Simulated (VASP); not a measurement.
Al: single point with r2SCAN

The system is Al.

```
CELL_PARAMETERS angstrom
2.73788 0.00000 0.00000
-1.36894 2.37108 0.00000
0.00000 0.00000 4.80631
ATOMIC_POSITIONS crystal
Al 0.66667 0.33333 0.75000
Al 0.33333 0.66667 0.25000
```

This cell differs from its parent crystal: strain -0.025 along x and y, +0.025 along z.

```
Program                : VASP 6.6.1
Task                   : single point
Functional             : r2SCAN
Potentials or basis    : VASP PAW PBE potentials, release 64 (Al)
Cutoff                 : 520 eV
k mesh                 : 24 × 24 × 14
Occupations            : gaussian, width 0.15 eV
Spin                   : no spin polarisation
Dipole correction      : no
Further INCAR settings : ALGO = Normal; EDIFF = 1e-06; NBANDS = 10
```

```
Pressure               : 2.8 GPa
Band gap on the k mesh : zero (bands 3 and 4 overlap by 7.11 eV)
```

Stress tensor (GPa, compression positive):
```
 4.95  0.00  0.00
 0.00  4.95  0.00
 0.00  0.00 -1.62
```

Levels at points of the mesh, in eV from the Fermi level:
```csv
k point,band 1,band 2,band 3,band 4,band 5,band 6,band 7,band 8
"(0.00, 0.00, 0.00)",-12.24,-5.63,-5.53,11.81,12.97,12.97,13.12,13.12
"(0.50, 0.00, 0.00)",-5.53,-5.38,0.62,0.72,1.28,1.65,7.28,9.09
"(0.00, 0.00, 0.50)",-10.55,-10.55,2.38,2.38,13.80,13.80,13.80,13.80
"(0.50, 0.00, 0.50)",-4.31,-4.31,-3.22,-3.22,7.85,7.85,8.71,8.71
```

Wall time 6.1 min on 1 thread of Oxide Virtual Turin-like Processor (shared host), peak memory 0.2 GiB.

Caveat: the cell differs from its parent crystal (strain -0.025 along x and y, +0.025 along z); the stress differs along the axes, from -2 to 5 GPa; the PAW data sets were made with another functional, which shifts forces and pressure a little.
